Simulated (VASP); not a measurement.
# SnB17N18 (a cell with a defect) in VASP: notebook, part 3 of 3

VASP 6.6.1. Earlier steps stand in the parts before.

**5. Single point, PBE**

Input file INCAR:

```
SYSTEM = SnB17N18
ALGO = Normal
EDIFF = 1E-6
ENCUT = 520
GGA = PE
GGA_COMPAT = .False.
ISIF = 2
ISMEAR = -1
LASPH = .True.
LCHARG = .False.
LREAL = Auto
LWAVE = .False.
NBANDS = 102
NELECT = 156.0
NELM = 120
PREC = Accurate
SIGMA = 0.01
```

Input file KPOINTS:

```
Automatic mesh
0
Gamma
  1 1 1
  0.25 0.25 0.25
```

Input file POSCAR:

```
SnB17N18
1.0
    7.4650312844      0.0000000000      0.0000000000
   -3.7325156422      6.4649067324      0.0000000000
    0.0000000000      0.0000000000      6.4954828762
B N Sn
17 18 1
Direct
    0.0031926117      0.1661269619      0.2325994856
    0.3268609062      0.1651861299      0.7857672022
    0.0024034349      0.4980254349      0.2234828604
    0.3272435346      0.5040248374      0.7695001355
    0.0023171943      0.8332833323      0.2280990359
    0.3291380983      0.8350212841      0.8094910290
    0.3359399035      0.1669503519      0.2276251317
    0.6602914731      0.1644620850      0.7952818693
    0.3358047970      0.4989287478      0.2269161278
    0.3361969854      0.8332021711      0.2533421328
    0.6598736650      0.8370485200      0.7677369862
    0.6714687695      0.1668317427      0.2247217752
    0.9955117234      0.1684037495      0.7569796775
    0.6707941190      0.4982413917      0.2358445597
    1.0000385548      0.5039491317      0.7957621643
    0.6703889552      0.8331526701      0.2271040059
    0.9986713659      0.8367862014      0.7853204292
    0.2178676889      0.2788741675      0.7561269664
    0.1138175992      0.0556527044      0.2348025564
    0.2196995610      0.6121290177      0.8090969318
    0.1135704178      0.3883227438      0.2348003040
    0.2178338582      0.9457093843      0.8050855466
    0.1123296545      0.7213866818      0.2492132553
    0.5411821224      0.2605412919      0.7915098362
    0.4482934318      0.0572110918      0.2496903510
    0.5386076329      0.6254065397      0.7333850024
    0.4429221555      0.3871608355      0.2067490256
    0.5521802016      0.9450839329      0.8085194369
    0.4472164467      0.7222249752      0.2445548760
    0.8848140882      0.2795338059      0.7677050270
    0.7809396269      0.0554349025      0.2347704508
    0.9034378667      0.6222441092      0.7921236510
    0.7835426189      0.3855483701      0.1955313203
    0.8849508079      0.9458169107      0.7539096504
    0.7823661649      0.7260670689      0.2068143861
    0.6738982563      0.4906694298      0.5852506832
```

Potentials or basis: VASP PAW PBE potentials, release 64 (B, N, Sn_d).

Started as:

```sh
$ cat potpaw_PBE.64/B/POTCAR potpaw_PBE.64/N/POTCAR potpaw_PBE.64/Sn_d/POTCAR > POTCAR
$ mpirun -np 1 vasp_std > vasp.out
```

OUTCAR:

```text
SYSTEM = SnB17N18
   EDIFF = 1E-6
   ENCUT = 520
   GGA = PE
   ISIF = 2
   ISMEAR = -1
   LASPH = .True.
   LREAL = Auto
   NELECT = 156.0
   NELM = 120
   PREC = Accurate

 ion  position               nearest neighbor table
   1  0.003  0.166  0.233-  19 1.43  21 1.44  31 1.44
   2  0.327  0.165  0.786-  24 1.39  22 1.42  18 1.45  36 2.83
   3  0.002  0.498  0.223-  33 1.43  21 1.43  23 1.45
   4  0.327  0.504  0.770-  26 1.39  20 1.42  18 1.46  36 2.90
   5  0.002  0.833  0.228-  35 1.43  19 1.44  23 1.44
   6  0.329  0.835  0.809-  22 1.44  20 1.44  28 1.44
   7  0.336  0.167  0.228-  27 1.43  19 1.44  25 1.44
   8  0.660  0.164  0.795-  24 1.39  28 1.42  30 1.46  36 2.75
   9  0.336  0.499  0.227-  27 1.42  21 1.44  29 1.45
  10  0.336  0.833  0.253-  29 1.44  23 1.45  25 1.45
  11  0.660  0.837  0.768-  26 1.39  28 1.42  34 1.46  36 2.89
  12  0.671  0.167  0.225-  33 1.43  31 1.43  25 1.45
  13  0.996  0.168  0.757-  30 1.44  18 1.44  34 1.44
  14  0.671  0.498  0.236-  33 1.48  35 1.48  27 1.49  36 2.27
  15  0.000  0.504  0.796-  32 1.39  20 1.42  30 1.46  36 2.75
  16  0.670  0.833  0.227-  35 1.42  31 1.44  29 1.45
  17  0.999  0.837  0.785-  32 1.39  22 1.42  34 1.45  36 2.82
  18  0.218  0.279  0.756-  13 1.44   2 1.45   4 1.46
  19  0.114  0.056  0.235-   1 1.43   7 1.44   5 1.44
  20  0.220  0.612  0.809-   4 1.42  15 1.42   6 1.44
  21  0.114  0.388  0.235-   3 1.43   1 1.44   9 1.44
  22  0.218  0.946  0.805-  17 1.42   2 1.42   6 1.44
  23  0.112  0.721  0.249-   5 1.44  10 1.45   3 1.45
[... 10 lines left out ...]
  34  0.885  0.946  0.754-  13 1.44  17 1.45  11 1.46
  35  0.782  0.726  0.207-  16 1.42   5 1.43  14 1.48
  36  0.674  0.491  0.585-  26 1.99  32 2.01  24 2.01  14 2.27   8 2.75  15 2.75  17 2.82   2 2.83
                            11 2.89   4 2.90

  LATTYP: Found a hexagonal cell.
 ALAT       =     7.4650312844
 C/A-ratio  =     0.8701213202

  Lattice vectors:

 A1 = (   7.4650312844,   0.0000000000,   0.0000000000)
 A2 = (  -3.7325156422,   6.4649067324,   0.0000000000)
 A3 = (   0.0000000000,   0.0000000000,   6.4954828762)

Analysis of symmetry for initial positions (statically):
=====================================================================
 Subroutine PRICEL returns:
 Original cell was already a primitive cell.

 Routine SETGRP: Setting up the symmetry group for a
 hexagonal supercell.

 Subroutine GETGRP returns: Found  1 space group operations
 (whereof  1 operations were pure point group operations)
 out of a pool of 24 trial point group operations.

The static configuration has the point symmetry C_1 .

Analysis of symmetry for dynamics (positions and initial velocities):
=====================================================================
 Subroutine PRICEL returns:
 Original cell was already a primitive cell.

 Routine SETGRP: Setting up the symmetry group for a
 hexagonal supercell.

 Subroutine GETGRP returns: Found  1 space group operations
 (whereof  1 operations were pure point group operations)
 out of a pool of 24 trial point group operations.

The dynamic configuration has the point symmetry C_1 .

 Subroutine INISYM returns: Found  1 space group operations
 (whereof  1 operations are pure point group operations),
 and found     1 'primitive' translations

[... 118 lines left out ...]
            Coordinates               Weight
  0.250000  0.250000  0.250000      2.000000
 -0.250000  0.500000  0.250000      2.000000
  0.500000  0.250000  0.250000      2.000000
 -0.250000 -0.250000  0.250000      2.000000
  0.250000  0.500000  0.250000      2.000000
  0.500000 -0.250000  0.250000      2.000000
   k-points           NKPTS =      6   k-points in BZ     NKDIM =      6   number of bands    NBANDS=    102
   number of dos      NEDOS =    301   number of ions     NIONS =     36
   total plane-waves  NPLWV = 150528
   dimension x,y,z NGX =    56 NGY =   56 NGZ =   48
   dimension x,y,z NGXF=   112 NGYF=  112 NGZF=   96
   ions per type =              17  18   1
   NGX,Y,Z   is equivalent  to a cutoff of  12.47, 12.47, 12.29 a.u.
   NGXF,Y,Z  is equivalent  to a cutoff of  24.94, 24.94, 24.57 a.u.
 SYSTEM =  SnB17N18
   PREC   = accura    normal or accurate (medium, high low for compatibility)
   ISTART =      0    job   : 0-new  1-cont  2-samecut
   ICHARG =      2    charge: 1-file 2-atom 10-const
   ISPIN  =      1    spin polarized calculation?
   LNONCOLLINEAR =      F non collinear calculations
   LSORBIT =      F    spin-orbit coupling
   LASPH  =      T    aspherical Exc in radial PAW
   ENCUT  =  520.0 eV  38.22 Ry    6.18 a.u.  13.88 13.88 12.08*2*pi/ulx,y,z
   NELM   =    120;   NELMIN=  2; NELMDL= -5     # of ELM steps
   EDIFF  = 0.1E-05   stopping-criterion for ELM
   LREAL  =      T    real-space projection
   EDIFFG = 0.1E-04   stopping-criterion for IOM
   NSW    =      0    number of steps for IOM
   IBRION =     -1    ionic relax: 0-MD 1-quasi-New 2-CG
   NFREE  =      0    steps in history (QN), initial steepest desc. (CG)
   ISIF   =      2    stress and relaxation
   ISYM   =      2    0-nonsym 1-usesym 2-fastsym
   POTIM  = 0.5000    time-step for ionic-motion
   TEBEG  =    0.0;   TEEND  =   0.0 temperature during run
   PSTRESS=    0.0 pullay stress
   NELECT =     156.0000    total number of electrons
   NUPDOWN=      -1.0000    fix difference up-down
   EMIN   =  10.00;   EMAX   =-10.00  energy-range for DOS
   EFERMI =   0.00;   METHOD = LEGACY
   ISMEAR =    -1;   SIGMA  =   0.01  broadening in eV -4-tet -1-fermi 0-gaus
   EFERMI_NEDOS =   21; number of points for ismear=-14 and -15
   IALGO  =     38    algorithm
   IMIX   =      4    mixing-type and parameters
     AMIX     =   0.40;   BMIX     =  1.00
     AMIX_MAG =   1.60;   BMIX_MAG =  1.00
  volume/ion in A,a.u.               =       8.71        58.76
  Fermi-wavevector in a.u.,A,eV,Ry     =   1.297322  2.451584 22.899223  1.683045
  Thomas-Fermi vector in A             =   2.428722
   LORBIT       =      0    0 simple, 1 ext, 2 COOP (PROOUT), +10 PAW based schemes
   GGA     = PE    functional components
   LHFCALC =     F    Hartree Fock is set to
   AEXX    =    0.0000 exact exchange contribution
   IVDW    =     0    specifies the selected vdW correction
   LEPSILON=     F    determine dielectric tensor
   LRPA    =     F    only Hartree local field effects (RPA)
 non-spin polarized calculation
  energy-cutoff  :      520.00
  volume of cell :      313.48
 maximum number of plane-waves:      8452
   NGX = 27   NGY = 27   NGZ = 25

 number of electron     156.0000000 magnetization

 Free energy of the ion-electron system (eV)
  ---------------------------------------------------
  ext. energy  EPLUGINS =         0.00000000
  ---------------------------------------------------
  free energy    TOTEN  =      -300.37500511 eV

  energy without entropy =     -300.37500511  energy(sigma->0) =     -300.37500511

 E-fermi :   5.0840     XC(G=0): -10.5950

 val. band max:        4.8322080789   @ k =   0.5000   0.2500   0.2500
 cond. band min:       7.3332836244   @ k =  -0.2500   0.5000   0.2500
 fundamental gap:      2.5010755455
 Fermi energy:         5.0840047594

 k-point     1 :       0.2500    0.2500    0.2500
  band No.  band energies     occupation
      1     -15.9403      2.00000
      2     -15.9221      2.00000
      3     -15.6403      2.00000
      4     -15.6253      2.00000
      5     -15.4972      2.00000
      6     -14.3722      2.00000
[... 547 lines left out ...]
     89       9.8226      0.00000
     90      10.2021      0.00000
 [bands above 90 left out]

------------------------ aborting loop because EDIFF is reached ----------------------------------------

  FORCE on cell =-STRESS in cart. coord.  units (eV):
  Direction    XX          YY          ZZ          XY          YZ          ZX
  --------------------------------------------------------------------------------------
  -------------------------------------------------------------------------------------
  Total       45.8790119     45.2863841     30.9563574     -0.3265540      0.4012283     -0.7019806
  in kB      234.4872862    231.4583696    158.2177108     -1.6690149      2.0506750     -3.5878178
  external PRESSURE =     208.0544555 kB  Pullay stress =       0.0000000 kB

 VOLUME and BASIS-vectors are now :
 -----------------------------------------------------------------------------
  energy-cutoff  :      520.00
  volume of cell :      313.48
      direct lattice vectors                 reciprocal lattice vectors
     7.465031284  0.000000000  0.000000000     0.133957911  0.077340636  0.000000000
    -3.732515642  6.464906732  0.000000000     0.000000000  0.154681273  0.000000000
     0.000000000  0.000000000  6.495482876     0.000000000  0.000000000  0.153953142

 POSITION                                       TOTAL-FORCE (eV/Angst)
 -----------------------------------------------------------------------------------
     -0.59624      1.07400      1.51085        -0.204503      0.112543     -0.004065
      1.82347      1.06791      5.10394         0.074283     -0.156840      0.038227
     -1.84095      3.21969      1.45163        -0.163402      0.098537      0.003999
      0.56160      3.25847      4.99827         0.237349     -0.103868     -0.104094
     -3.09295      5.38710      1.48161        -0.130503      0.117346     -0.001663
     -0.65970      5.39833      5.25804         0.177411     -0.083280     -0.015001
[... 28 lines left out ...]
      3.13033      4.69396      1.34336         0.035829     -0.078457      0.023804
      3.19924      3.17213      3.80149         0.020381     -0.012460      0.017718
 -----------------------------------------------------------------------------------
    total drift:                               -0.004630      0.006204      0.001072

  FREE ENERGIE OF THE ION-ELECTRON SYSTEM (eV)
  ---------------------------------------------------
  free  energy   TOTEN  =      -300.3750051062 eV

  energy  without entropy=     -300.3750051062  energy(sigma->0) =     -300.37500511
```

Run time: 13 min. Hardware: 1 thread of Intel Xeon 8259CL, shared host; peak memory 0.44 GiB.

Results:

```
Free energy   : -300.3750 eV
Largest force : 0.313 eV/Å
```

Forces on the atoms (eV/Å):
```
B   -0.205  0.113 -0.004
B    0.074 -0.157  0.038
B   -0.163  0.099  0.004
B    0.237 -0.104 -0.104
B   -0.131  0.117 -0.002
B    0.177 -0.083 -0.015
B   -0.119  0.108  0.029
B    0.108 -0.073 -0.019
B   -0.149  0.075  0.002
B   -0.111  0.091  0.040
B    0.184 -0.137 -0.034
B   -0.166  0.099 -0.085
B    0.117 -0.088  0.025
B   -0.102  0.067 -0.010
B    0.182 -0.092 -0.011
B   -0.123  0.119 -0.008
B    0.112 -0.040  0.043
N   -0.096  0.086  0.016
N    0.160 -0.139  0.000
N   -0.296  0.100 -0.008
N    0.213 -0.093  0.000
N   -0.171  0.169 -0.020
N    0.150 -0.122  0.009
N    0.056  0.110 -0.032
N    0.087 -0.098  0.012
N   -0.149  0.081  0.105
N    0.126 -0.075 -0.023
N   -0.179  0.081 -0.030
N    0.123 -0.108 -0.005
N   -0.147  0.061 -0.018
N    0.202 -0.132  0.018
N   -0.122  0.043 -0.043
N    0.161 -0.073  0.043
N   -0.098  0.086  0.046
N    0.036 -0.078  0.024
Sn   0.020 -0.012  0.018
```

Caveat: the cell carries a net charge on a neutralising background, which shifts energy and pressure; the cell is charged against a uniform background, so pressure and absolute levels hang on convention; spin-orbit coupling is left out, which moves the levels of the heavy elements.
